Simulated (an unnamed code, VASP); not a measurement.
**One calculation of H3CF, two programs**

Contents of INCAR:

```
SYSTEM = H3CF
  ALGO = Normal
  DIPOL = 0.5 0.5 0.665
  EDIFF = 1E-7
  ENCUT = 520
  GGA = PE
  IDIPOL = 3
  ISIF = 2
  ISMEAR = 0
  IVDW = 12
  LASPH = .TRUE.
  LCHARG = .FALSE.
  LDIPOL = .TRUE.
  LREAL = .FALSE.
  LWAVE = .FALSE.
  NBANDS = 15
  NELM = 60
  PREC = Accurate
  SIGMA = 0.05
```

File KPOINTS:

```
k-points
0
G
  3 2 1
  0 0 0
```

Contents of POSCAR:

```
H3CF
1.0
    5.0301999808      0.0000000000      0.0000000000
    0.0000000000      7.1137770343      0.0000000000
    0.0000000000      0.0000000000     26.0407499760
C F H
1 1 3
Direct
    0.8974328549      0.5937917129      0.6655256218
    1.1694094617      0.5639156607      0.6568205171
    0.8563086119      0.7449833503      0.6625190469
    0.7835007520      0.5168173023      0.6362750115
    0.8475464507      0.5418238501      0.7040592769
```

Input for the unnamed code:

```yaml
crystal:
  lattice:
    - [5.0301999808, 0.0, 0.0]
    - [0.0, 7.1137770343, 0.0]
    - [0.0, 0.0, 26.040749976]
  atoms:
    - { symbol: C, position: [0.8974328549, 0.5937917129, 0.6655256218] }
    - { symbol: F, position: [1.1694094617, 0.5639156607, 0.6568205171] }
    - { symbol: H, position: [0.8563086119, 0.7449833503, 0.6625190469] }
    - { symbol: H, position: [0.783500752, 0.5168173023, 0.6362750115] }
    - { symbol: H, position: [0.8475464507, 0.5418238501, 0.7040592769] }
basis:
  ecutwfc: 420
kpoints:
  mp_grid: { grid: [3, 2, 1] }
hamiltonian:
  xc: pbe
  dispersion: d3bj
scf:
  occupations: { method: gaussian, width: 0.05 }
output:
  forces: true
  eigenvalues: true
  write_density: true
  volumetric_format: npy
efield:
  axis: 3
  dipole_correction: true
  ramp_width: 0.04
```

Alike in both runs: task single point; functional PBE; dispersion D3(BJ); k mesh 3 × 2 × 1; occupations gaussian, width 0.05 eV; no spin polarisation.

|  | VASP | unnamed code |
| --- | --- | --- |
| version | VASP 6.6.1 | unnamed code |
| potentials or method | VASP PAW PBE potentials, release 64 (C, F, H) | scalar-relativistic, plane waves, PAW |
| plane-wave cutoff (eV) | 520 | 420 |
| valence electrons in the cell | 14 | 14 |

VASP gave:

* gap on the k mesh at the Fermi level (eV): 7.03
* rms of the force components (eV/Å): 0.114

Problem. Which values does the unnamed code return?

Solution. gap on the k mesh at the Fermi level (eV): 7.04; rms of the force components (eV/Å): 0.032.

Atom by atom the forces differ by 0.113 eV/Å (rms over components).

The k mesh is coarse, so the values compare programs but aren't converged.

How long it took:

|  | unnamed code | VASP |
| --- | --- | --- |
| wall time | 3.6 s | not given |
| run on | 4 threads | 1 core |
| processor | Intel Xeon at 2.7 GHz | Intel Xeon 8259CL |
| launch command | `dft run input.yaml --threads 4 --pin off --max-ram 10240MiB --backend cpu --events-out ev --progress --plain --runs-dir out` | `mpirun -np 1 vasp_std > vasp.out` |

Each time is that of a single run on a shared host, so it is rough. A run may also have computed things that aren't shown. The unnamed code was a development build.
